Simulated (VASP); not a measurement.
# RaSbPt (P-6m2) in VASP: a series of runs

RaSbPt is run at these levels: PBE; tasks: single point.

Program: VASP 6.6.1. These are calculated values, not measurements. Logs are shortened: lines on timing, memory, paths and dates and some standing lists are left out, and cuts for length are marked.

## 1. The cell of the first run

The structure is hexagonal, space group P-6m2 (No. 187). The conventional cell has a = 4.608 Å, b = 4.608 Å, c = 5.211 Å, α = 90.00°, β = 90.00°, γ = 120.00°. Within 4.9 Å of Ra (site symmetry -6m2) lie 6 Pt at 3.72 Å and 6 Sb at 3.72 Å and 6 Ra at 4.61 Å. Within 3.5 Å of Pt (site symmetry -6m2) lie 3 Sb at 2.66 Å. Within 3.5 Å of Sb (site symmetry -6m2) lie 3 Pt at 2.66 Å.

## 2. Single point, PBE (31.93 Å³/atom)

INCAR reads:

```
PREC = Accurate
ENCUT = 500
EDIFF = 1E-6
ISMEAR = 0
SIGMA = 0.05
LREAL = F
LASPH = T
NELM = 120
ALGO = Normal
ISIF = 2
LWAVE = F
LCHARG = T
GGA = PE
LELF = T
LVHAR = T
NBANDS = 20
GGA_COMPAT = F
```

KPOINTS reads:

```
Automatic mesh
0
Gamma
  4 4 4
```

POSCAR reads:

```
RaSbPt
1.0
    4.6076122996      0.0000000000      0.0000000000
   -2.3038061498      3.9903093022      0.0000000000
    0.0000000000      0.0000000000      5.2106623903
Ra Pt Sb
1 1 1
Direct
    0.0000000000      0.0000000000      0.0000000000
    0.3333333333      0.6666666667      0.5000000000
    0.6666666667      0.3333333333      0.5000000000
```

Potentials or basis: VASP PAW PBE potentials, release 64 (Ra_sv, Pt, Sb).

Launch:

```
cat potpaw_PBE.64/Ra_sv/POTCAR potpaw_PBE.64/Pt/POTCAR potpaw_PBE.64/Sb/POTCAR > POTCAR
mpirun -np 1 vasp_std > vasp.out
```

OUTCAR:

```text
PREC = Accurate
   ENCUT = 500
   EDIFF = 1E-6
   ISMEAR = 0
   LREAL = F
   LASPH = T
   NELM = 120
   ISIF = 2
   GGA = PE

 ion  position               nearest neighbor table
   1  0.000  0.000  0.000-   3 3.72   3 3.72   3 3.72   3 3.72   3 3.72   3 3.72
   2  0.333  0.667  0.500-   3 2.66   3 2.66   3 2.66
   3  0.667  0.333  0.500-   2 2.66   2 2.66   2 2.66   1 3.72   1 3.72   1 3.72   1 3.72   1 3.72
                             1 3.72

  LATTYP: Found a hexagonal cell.
 ALAT       =     4.6076122996
 C/A-ratio  =     1.1308812573

  Lattice vectors:

 A1 = (   4.6076122996,   0.0000000000,   0.0000000000)
 A2 = (  -2.3038061498,   3.9903093022,   0.0000000000)
 A3 = (   0.0000000000,   0.0000000000,   5.2106623903)

Analysis of symmetry for initial positions (statically):
=====================================================================
 Subroutine PRICEL returns:
 Original cell was already a primitive cell.

 Routine SETGRP: Setting up the symmetry group for a
 hexagonal supercell.

 Subroutine GETGRP returns: Found 12 space group operations
 (whereof 12 operations were pure point group operations)
 out of a pool of 24 trial point group operations.

The static configuration has the point symmetry D_3h.

Analysis of symmetry for dynamics (positions and initial velocities):
=====================================================================
 Subroutine PRICEL returns:
 Original cell was already a primitive cell.

 Routine SETGRP: Setting up the symmetry group for a
 hexagonal supercell.

 Subroutine GETGRP returns: Found 12 space group operations
 (whereof 12 operations were pure point group operations)
 out of a pool of 24 trial point group operations.

The dynamic configuration has the point symmetry D_3h.

 Subroutine INISYM returns: Found 12 space group operations
 (whereof 12 operations are pure point group operations),
 and found     1 'primitive' translations

----------------------------------------------------------------------------------------

                                     Primitive cell

  volume of cell :      95.8022

[... 69 lines left out ...]
   ISTART =      0    job   : 0-new  1-cont  2-samecut
   ICHARG =      2    charge: 1-file 2-atom 10-const
   ISPIN  =      1    spin polarized calculation?
   LNONCOLLINEAR =      F non collinear calculations
   LSORBIT =      F    spin-orbit coupling
   LASPH  =      T    aspherical Exc in radial PAW
   ENCUT  =  500.0 eV  36.75 Ry    6.06 a.u.   8.40  8.40  9.50*2*pi/ulx,y,z
   NELM   =    120;   NELMIN=  2; NELMDL= -5     # of ELM steps
   EDIFF  = 0.1E-05   stopping-criterion for ELM
   LREAL  =      F    real-space projection
   EDIFFG = 0.1E-04   stopping-criterion for IOM
   NSW    =      0    number of steps for IOM
   IBRION =     -1    ionic relax: 0-MD 1-quasi-New 2-CG
   NFREE  =      0    steps in history (QN), initial steepest desc. (CG)
   ISIF   =      2    stress and relaxation
   ISYM   =      2    0-nonsym 1-usesym 2-fastsym
   POTIM  = 0.5000    time-step for ionic-motion
   TEBEG  =    0.0;   TEEND  =   0.0 temperature during run
   PSTRESS=    0.0 pullay stress
   NELECT =      25.0000    total number of electrons
   NUPDOWN=      -1.0000    fix difference up-down
   EMIN   =  10.00;   EMAX   =-10.00  energy-range for DOS
   EFERMI =   0.00;   METHOD = LEGACY
   ISMEAR =     0;   SIGMA  =   0.05  broadening in eV -4-tet -1-fermi 0-gaus
   EFERMI_NEDOS =   21; number of points for ismear=-14 and -15
   IALGO  =     38    algorithm
   IMIX   =      4    mixing-type and parameters
     AMIX     =   0.40;   BMIX     =  1.00
     AMIX_MAG =   1.60;   BMIX_MAG =  1.00
  volume/ion in A,a.u.               =      31.93       215.50
  Fermi-wavevector in a.u.,A,eV,Ry     =   1.046156  1.976948 14.890786  1.094442
  Thomas-Fermi vector in A             =   2.180982
   LORBIT       =      0    0 simple, 1 ext, 2 COOP (PROOUT), +10 PAW based schemes
   GGA     = PE    functional components
   LHFCALC =     F    Hartree Fock is set to
   AEXX    =    0.0000 exact exchange contribution
   IVDW    =     0    specifies the selected vdW correction
   LEPSILON=     F    determine dielectric tensor
   LRPA    =     F    only Hartree local field effects (RPA)
 non-spin polarized calculation
 Gauss-broadening in eV      SIGMA  =   0.05
  energy-cutoff  :      500.00
  volume of cell :       95.80
 maximum number of plane-waves:      2461
 NGX is ok and might be reduce to    36
   NGX = 17   NGY = 17   NGZ = 19

 number of electron      24.9999996 magnetization

 Free energy of the ion-electron system (eV)
  ---------------------------------------------------
  ext. energy  EPLUGINS =         0.00000000
  ---------------------------------------------------
  free energy    TOTEN  =       -14.16646000 eV

  energy without entropy =      -14.16645490  energy(sigma->0) =      -14.16645745

 E-fermi :   5.7117     XC(G=0):  -9.6584

 val. band max:        5.5799620922   @ k =   0.2500   0.2500   0.0000
 cond. band min:       5.8434839697   @ k =   0.2500   0.0000   0.5000
 fundamental gap:      0.2635218776
 Fermi energy:         5.7117251072

 k-point     1 :       0.0000    0.0000    0.0000
  band No.  band energies     occupation
      1     -23.9775      2.00000
      2      -5.8088      2.00000
      3      -5.6167      2.00000
      4      -5.6167      2.00000
      5      -4.3711      2.00000
      6       1.5829      2.00000
[... 265 lines left out ...]
     19      11.9684      0.00000
     20      12.0117      0.00000

------------------------ aborting loop because EDIFF is reached ----------------------------------------

  FORCE on cell =-STRESS in cart. coord.  units (eV):
  Direction    XX          YY          ZZ          XY          YZ          ZX
  --------------------------------------------------------------------------------------
  -------------------------------------------------------------------------------------
  Total        0.0048703      0.0048703      0.1841695      0.0000000     -0.0000000      0.0000000
  in kB        0.0814506      0.0814506      3.0800146      0.0000000     -0.0000000      0.0000000
  external PRESSURE =       1.0809719 kB  Pullay stress =       0.0000000 kB

 VOLUME and BASIS-vectors are now :
 -----------------------------------------------------------------------------
  energy-cutoff  :      500.00
  volume of cell :       95.80
      direct lattice vectors                 reciprocal lattice vectors
     4.607612300  0.000000000  0.000000000     0.217032149  0.125303570  0.000000000
    -2.303806150  3.990309302  0.000000000     0.000000000  0.250607140  0.000000000
     0.000000000  0.000000000  5.210662390     0.000000000  0.000000000  0.191914180

 POSITION                                       TOTAL-FORCE (eV/Angst)
 -----------------------------------------------------------------------------------
      0.00000      0.00000      0.00000        -0.000000      0.000000      0.000000
     -0.00000      2.66021      2.60533        -0.000000      0.000000      0.000000
      2.30381      1.33010      2.60533         0.000000      0.000000      0.000000
 -----------------------------------------------------------------------------------
    total drift:                               -0.000000      0.000000     -0.000000

  FREE ENERGIE OF THE ION-ELECTRON SYSTEM (eV)
  ---------------------------------------------------
  free  energy   TOTEN  =       -14.1664599986 eV

  energy  without entropy=      -14.1664548979  energy(sigma->0) =      -14.16645745
```

OSZICAR:

```text
N       E                     dE             d eps       ncg     rms          rms(c)
DAV:   1     0.158184965633E+03    0.15818E+03   -0.96132E+03   480   0.102E+03
DAV:   2    -0.216343588737E+01   -0.16035E+03   -0.15539E+03   632   0.216E+02
DAV:   3    -0.140869016476E+02   -0.11923E+02   -0.11729E+02   648   0.640E+01
DAV:   4    -0.143861182262E+02   -0.29922E+00   -0.29877E+00   684   0.108E+01
DAV:   5    -0.143934318613E+02   -0.73136E-02   -0.73125E-02   680   0.141E+00    0.133E+01
DAV:   6    -0.142206052422E+02    0.17283E+00   -0.91431E-01   560   0.605E+00    0.792E+00
DAV:   7    -0.141818171277E+02    0.38788E-01   -0.32636E-01   584   0.351E+00    0.272E+00
DAV:   8    -0.141654355510E+02    0.16382E-01   -0.74635E-02   564   0.187E+00    0.124E+00
DAV:   9    -0.141662251124E+02   -0.78956E-03   -0.48605E-03   600   0.391E-01    0.601E-01
DAV:  10    -0.141665779925E+02   -0.35288E-03   -0.16914E-03   540   0.228E-01    0.270E-01
DAV:  11    -0.141664496668E+02    0.12833E-03   -0.22423E-04   560   0.938E-02    0.490E-02
DAV:  12    -0.141664573795E+02   -0.77127E-05   -0.49706E-05   568   0.344E-02    0.405E-02
DAV:  13    -0.141664604094E+02   -0.30299E-05   -0.76142E-06   564   0.167E-02    0.267E-02
DAV:  14    -0.141664599986E+02    0.41077E-06   -0.67818E-07   428   0.556E-03
   1 F= -.14166460E+02 E0= -.14166457E+02  d E =-.510072E-05
```

It took 55 s on 1 thread of Intel Xeon 8259CL, shared host; peak memory 0.23 GiB.

What came out:

- Free energy: -14.1665 eV
- Pressure: 0.1 GPa
- Band gap on the k mesh: zero (an odd number of electrons rules out a gap without spin polarisation)

Stress tensor (GPa, compression positive):
```
0.01 0.00 0.00
0.00 0.01 0.00
0.00 0.00 0.31
```

Levels at points of the mesh, in eV from the Fermi level:
| k point | band 10 | band 11 | band 12 | band 13 | band 14 | band 15 |
| --- | --- | --- | --- | --- | --- | --- |
| (0.00, 0.00, 0.00) | -2.36 | -0.97 | 0.81 | 1.17 | 1.17 | 1.43 |
| (0.50, 0.00, 0.00) | -2.47 | -2.32 | -0.49 | -0.26 | 1.40 | 2.91 |
| (0.00, 0.00, 0.50) | -2.39 | -2.01 | 1.77 | 1.86 | 1.86 | 2.67 |
| (0.50, 0.00, 0.50) | -2.29 | -2.09 | -1.13 | -0.35 | 0.84 | 3.44 |

Caveat: the k points lie up to 0.39 Å⁻¹ apart, too coarse for converged energies and pressures of a metal; spin-orbit coupling is left out, which moves the levels of the heavy elements.

## 3. Single point, PBE (33.42 Å³/atom)

This run uses another cell than the first one, of 33.42 Å³/atom.

INCAR reads:

```
ALGO = Normal
EDIFF = 1E-6
ENCUT = 500
GGA = PE
GGA_COMPAT = F
ISIF = 2
ISMEAR = 0
LASPH = T
LCHARG = F
LREAL = F
LWAVE = F
NBANDS = 20
NELM = 120
PREC = Accurate
SIGMA = 0.05
```

KPOINTS reads:

```
k-points
0
Gamma
  4 4 4
```

POSCAR reads:

```
RaSbPt
1.0
    4.6593031295      0.0000000000      0.0000000000
   -2.3296515647      4.0350748740      0.0000000000
    0.0000000000      0.0000000000      5.3333997336
Ra Pt Sb
1 1 1
Direct
    0.0000000000      0.0000000000      0.0000000000
    0.3333333333      0.6666666667      0.5000000000
    0.6666666667      0.3333333333      0.5000000000
```

Potentials or basis: VASP PAW PBE potentials, release 64 (Ra_sv, Pt, Sb).

Launch:

```
cat potpaw_PBE.64/Ra_sv/POTCAR potpaw_PBE.64/Pt/POTCAR potpaw_PBE.64/Sb/POTCAR > POTCAR
mpirun -np 1 vasp_std > vasp.out
```

OUTCAR:

```text
EDIFF = 1E-6
   ENCUT = 500
   GGA = PE
   ISIF = 2
   ISMEAR = 0
   LASPH = T
   LREAL = F
   NELM = 120
   PREC = Accurate

 ion  position               nearest neighbor table
   1  0.000  0.000  0.000-
   2  0.333  0.667  0.500-   3 2.69   3 2.69   3 2.69
   3  0.667  0.333  0.500-   2 2.69   2 2.69   2 2.69

  LATTYP: Found a hexagonal cell.
 ALAT       =     4.6593031295
 C/A-ratio  =     1.1446775591

  Lattice vectors:

 A1 = (   4.6593031295,   0.0000000000,   0.0000000000)
 A2 = (  -2.3296515647,   4.0350748740,   0.0000000000)
 A3 = (   0.0000000000,   0.0000000000,   5.3333997336)

Analysis of symmetry for initial positions (statically):
=====================================================================
 Subroutine PRICEL returns:
 Original cell was already a primitive cell.

 Routine SETGRP: Setting up the symmetry group for a
 hexagonal supercell.

 Subroutine GETGRP returns: Found 12 space group operations
 (whereof 12 operations were pure point group operations)
 out of a pool of 24 trial point group operations.

The static configuration has the point symmetry D_3h.

Analysis of symmetry for dynamics (positions and initial velocities):
=====================================================================
 Subroutine PRICEL returns:
 Original cell was already a primitive cell.

 Routine SETGRP: Setting up the symmetry group for a
 hexagonal supercell.

 Subroutine GETGRP returns: Found 12 space group operations
 (whereof 12 operations were pure point group operations)
 out of a pool of 24 trial point group operations.

The dynamic configuration has the point symmetry D_3h.

 Subroutine INISYM returns: Found 12 space group operations
 (whereof 12 operations are pure point group operations),
 and found     1 'primitive' translations

[... 98 lines left out ...]
   ISMEAR =     0;   SIGMA  =   0.05  broadening in eV -4-tet -1-fermi 0-gaus
   EFERMI_NEDOS =   21; number of points for ismear=-14 and -15
   IALGO  =     38    algorithm
   IMIX   =      4    mixing-type and parameters
     AMIX     =   0.40;   BMIX     =  1.00
     AMIX_MAG =   1.60;   BMIX_MAG =  1.00
  volume/ion in A,a.u.               =      33.42       225.55
  Fermi-wavevector in a.u.,A,eV,Ry     =   1.030376  1.947129 14.444975  1.061676
  Thomas-Fermi vector in A             =   2.164471
   LORBIT       =      0    0 simple, 1 ext, 2 COOP (PROOUT), +10 PAW based schemes
   GGA     = PE    functional components
   LHFCALC =     F    Hartree Fock is set to
   AEXX    =    0.0000 exact exchange contribution
   IVDW    =     0    specifies the selected vdW correction
   LEPSILON=     F    determine dielectric tensor
   LRPA    =     F    only Hartree local field effects (RPA)
 non-spin polarized calculation
 Gauss-broadening in eV      SIGMA  =   0.05
  energy-cutoff  :      500.00
  volume of cell :      100.27
 maximum number of plane-waves:      2575
 NGX is ok and might be reduce to    36
   NGX = 17   NGY = 17   NGZ = 19

 number of electron      25.0000002 magnetization

 Free energy of the ion-electron system (eV)
  ---------------------------------------------------
  ext. energy  EPLUGINS =         0.00000000
  ---------------------------------------------------
  free energy    TOTEN  =       -14.13887418 eV

  energy without entropy =      -14.13887387  energy(sigma->0) =      -14.13887403

 E-fermi :   5.3550     XC(G=0):  -9.4485

 val. band max:        5.1988140130   @ k =   0.2500   0.2500   0.0000
 cond. band min:       5.5111619238   @ k =   0.2500  -0.0000   0.5000
 fundamental gap:      0.3123479109
 Fermi energy:         5.3549882314

 k-point     1 :       0.0000    0.0000    0.0000
  band No.  band energies     occupation
      1     -24.5093      2.00000
      2      -6.2860      2.00000
      3      -6.1384      2.00000
      4      -6.1384      2.00000
      5      -4.5816      2.00000
      6       1.3743      2.00000
[... 265 lines left out ...]
     19      11.4053      0.00000
     20      11.4074      0.00000

------------------------ aborting loop because EDIFF is reached ----------------------------------------

  FORCE on cell =-STRESS in cart. coord.  units (eV):
  Direction    XX          YY          ZZ          XY          YZ          ZX
  --------------------------------------------------------------------------------------
  -------------------------------------------------------------------------------------
  Total       -1.4328064     -1.4328064     -1.1868723     -0.0000000      0.0000000     -0.0000000
  in kB      -22.8939857    -22.8939857    -18.9643462     -0.0000000      0.0000000     -0.0000000
  external PRESSURE =     -21.5841059 kB  Pullay stress =       0.0000000 kB

 VOLUME and BASIS-vectors are now :
 -----------------------------------------------------------------------------
  energy-cutoff  :      500.00
  volume of cell :      100.27
      direct lattice vectors                 reciprocal lattice vectors
     4.659303129  0.000000000  0.000000000     0.214624370  0.123913438  0.000000000
    -2.329651565  4.035074874  0.000000000     0.000000000  0.247826876  0.000000000
     0.000000000  0.000000000  5.333399734     0.000000000  0.000000000  0.187497666

 POSITION                                       TOTAL-FORCE (eV/Angst)
 -----------------------------------------------------------------------------------
      0.00000      0.00000      0.00000         0.000000     -0.000000      0.000000
     -0.00000      2.69005      2.66670         0.000000     -0.000000      0.000000
      2.32965      1.34502      2.66670        -0.000000      0.000000      0.000000
 -----------------------------------------------------------------------------------
    total drift:                               -0.000000      0.000000     -0.000000

  FREE ENERGIE OF THE ION-ELECTRON SYSTEM (eV)
  ---------------------------------------------------
  free  energy   TOTEN  =       -14.1388741792 eV

  energy  without entropy=      -14.1388738728  energy(sigma->0) =      -14.13887403
```

Run time: 56 s. Hardware: 1 thread of Intel Xeon 8259CL, shared host; peak memory 0.24 GiB.

Results:

| Property | Result |
| --- | --- |
| Free energy | -14.1389 eV |
| Pressure | -2.2 GPa |
| Band gap on the k mesh | zero (an odd number of electrons rules out a gap without spin polarisation) |

Levels at points of the mesh, in eV from the Fermi level:
```
           k point  band 10  band 11  band 12  band 13  band 14  band 15
(0.00, 0.00, 0.00)    -2.25    -1.05     0.76     1.17     1.17     1.22
(0.50, 0.00, 0.00)    -2.36    -2.24    -0.49    -0.28     1.36     2.81
(0.00, 0.00, 0.50)    -2.28    -1.95     1.57     1.81     1.81     2.51
(0.50, 0.00, 0.50)    -2.21    -2.04    -1.05    -0.35     0.75     3.27
```

Caveat: the k points lie up to 0.39 Å⁻¹ apart, too coarse for converged energies and pressures of a metal; spin-orbit coupling is left out, which moves the levels of the heavy elements.

## 4. Single point, PBE (35.18 Å³/atom)

This run uses another cell than the first one, of 35.18 Å³/atom.

INCAR reads:

```
SYSTEM = RaSbPt
PREC = Accurate
ENCUT = 500
EDIFF = 1E-6
ISMEAR = 0
SIGMA = 0.05
LREAL = .FALSE.
LASPH = .TRUE.
NELM = 120
ALGO = Normal
ISIF = 2
LWAVE = .FALSE.
LCHARG = .FALSE.
GGA = PE
NBANDS = 20
GGA_COMPAT = .FALSE.
```

KPOINTS reads:

```
regular mesh
0
G
  4 4 4
  0 0 0
```

POSCAR reads:

```
RaSbPt
1.0
    4.6999483019      0.0000000000      0.0000000000
   -2.3499741510      4.0702746259      0.0000000000
    0.0000000000      0.0000000000      5.5174232439
Ra Pt Sb
1 1 1
Direct
    0.0000000000      0.0000000000      0.0000000000
    0.3333333333      0.6666666667      0.5000000000
    0.6666666667      0.3333333333      0.5000000000
```

Launch:

```
cat potpaw_PBE.64/Ra_sv/POTCAR potpaw_PBE.64/Pt/POTCAR potpaw_PBE.64/Sb/POTCAR > POTCAR
mpirun -np 1 vasp_std > vasp.out
```

Run time: 60 s. Hardware: 1 thread of Intel Xeon 8259CL, shared host; peak memory 0.24 GiB.

The run converged. Its results:

```yaml
Free_energy: -14.0360 eV
Pressure: -4.0 GPa
Band_gap_on_the_k_mesh: zero (an odd number of electrons rules out a gap without spin polarisation)
```

Stress tensor (GPa, compression positive):
```
-3.90  0.00  0.00
 0.00 -3.90  0.00
 0.00  0.00 -4.29
```

Levels at points of the mesh, in eV from the Fermi level:
| k point | band 10 | band 11 | band 12 | band 13 | band 14 | band 15 |
| --- | --- | --- | --- | --- | --- | --- |
| (0.00, 0.00, 0.00) | -2.17 | -1.18 | 0.74 | 0.93 | 1.20 | 1.20 |
| (0.50, 0.00, 0.00) | -2.27 | -2.18 | -0.48 | -0.33 | 1.28 | 2.65 |
| (0.00, 0.00, 0.50) | -2.19 | -1.92 | 1.41 | 1.79 | 1.79 | 2.22 |
| (0.50, 0.00, 0.50) | -2.14 | -2.00 | -0.95 | -0.36 | 0.62 | 3.13 |

Caveat: the k points lie up to 0.39 Å⁻¹ apart, too coarse for converged energies and pressures of a metal; spin-orbit coupling is left out, which moves the levels of the heavy elements.

## 5. Overview

| cell | gap on the mesh (eV) | pressure (GPa) |
| --- | --- | --- |
| a = 4.608, b = 4.608, c = 5.211 Å, angles 90.0, 90.0, 120.0°, 3 atoms | none | 0.1 |
| a = 4.659, b = 4.659, c = 5.333 Å, angles 90.0, 90.0, 120.0°, 3 atoms | none | -2.2 |
| a = 4.700, b = 4.700, c = 5.517 Å, angles 90.0, 90.0, 120.0°, 3 atoms | none | -4.0 |

Alike in all rows: task single point; level PBE; potentials or basis VASP PAW PBE potentials, release 64 (Ra_sv, Pt, Sb); no spin polarisation; k mesh 4 × 4 × 4; cutoff (eV) 500; smearing gaussian 0.05 eV.

Caveats: all runs use coarse meshes; spin-orbit coupling is left out, which moves the levels of the heavy elements.

Absolute energies hang on the potentials; compare differences alone.

The gap in the log of VASP goes by the Fermi energy; the results here count the filled bands.